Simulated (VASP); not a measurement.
Wanted: the native input for a VASP 6.6.1 run.

- Task: single point
- Functional: LDA
- Potentials or basis: VASP PAW LDA potentials, release 64 (Ni, Al)
- Cutoff: 520 eV
- k mesh: 9 × 9 × 1
- Occupations: methfessel-paxton, width 0.1 eV
- Spin: no spin polarisation
- Dipole correction: yes
- Further INCAR settings: ALGO = Normal; EDIFF = 1e-06; NBANDS = 98; NELMDL = -8

The structure of AlNi3 lies in POSCAR:

```
AlNi3
1.0
    4.9209947991      0.0000000285      0.0000000000
   -2.4604974242      4.2617064936      0.0000000000
    0.0000000000      0.0000000000     22.0359590482
Ni Al
15 5
Direct
    0.4995611402      0.5004388598      0.3202940360
    0.4995611402     -0.0008777197      0.3202940360
    0.0008777197      0.5004388598      0.3202940360
    0.1658171329      0.8341828671      0.4090528609
    0.1658171329      0.3316342658      0.4090528609
    0.6683657342      0.8341828671      0.4090528609
    0.8333333734      0.1666666266      0.4999995252
    0.8333333734      0.6666667467      0.4999995252
    0.3333332533      0.1666666266      0.4999995252
    0.5008494691      0.4991505309      0.5909462620
    0.5008494691      0.0016989382      0.5909462620
   -0.0016989382      0.4991505309      0.5909462620
    0.1671054995      0.8328945005      0.6797050859
    0.1671054995      0.3342109989      0.6797050859
    0.6657890011      0.8328945005      0.6797050859
    0.0000000000      0.0000000000      0.3157248275
    0.6666666667      0.3333333333      0.4094998610
    0.3333333333      0.6666666667      0.4999997248
    1.0000000000      0.0000000000      0.5904992067
    0.6666666667      0.3333333333      0.6842740981
```

One way to write it, as run:

INCAR

```
SYSTEM = AlNi3
PREC     = Accurate       ! precision mode
ENCUT    = 520            ! plane-wave cutoff, eV
EDIFF    = 1E-6           ! SCF threshold, eV
ISMEAR   = 1              ! smearing method
SIGMA    = 0.1            ! smearing width, eV
LREAL    = .FALSE.        ! projectors in reciprocal space
LASPH    = .TRUE.         ! aspherical terms in the spheres
NELM     = 120            ! most SCF steps
ALGO     = Normal         ! electronic algorithm
ISIF     = 2              ! what is computed and relaxed
LWAVE    = .FALSE.        ! write WAVECAR
LCHARG   = .FALSE.        ! write CHGCAR
LDIPOL   = .TRUE.       
IDIPOL   = 3            
DIPOL    = 0.5 0.5 0.500
NBANDS   = 98             ! bands
GGA_COMPAT= .FALSE.      
NELMDL   = -8
```

KPOINTS

```
Automatic mesh
0
G
  9 9 1
  0 0 0
```

Potentials or basis: VASP PAW LDA potentials, release 64 (Ni, Al).

Launch:

```sh
$ cat potpaw_LDA.64/Ni/POTCAR potpaw_LDA.64/Al/POTCAR > POTCAR
$ mpirun -np 1 vasp_std > vasp.out
```

Results of the run:

```
Largest force          : 0.019 eV/Å
Band gap on the k mesh : zero (an odd number of electrons rules out a gap without spin polarisation)
```

Wall time 35 min on 1 thread of Oxide Virtual Turin-like Processor, with other jobs on the host, peak memory 0.63 GiB.
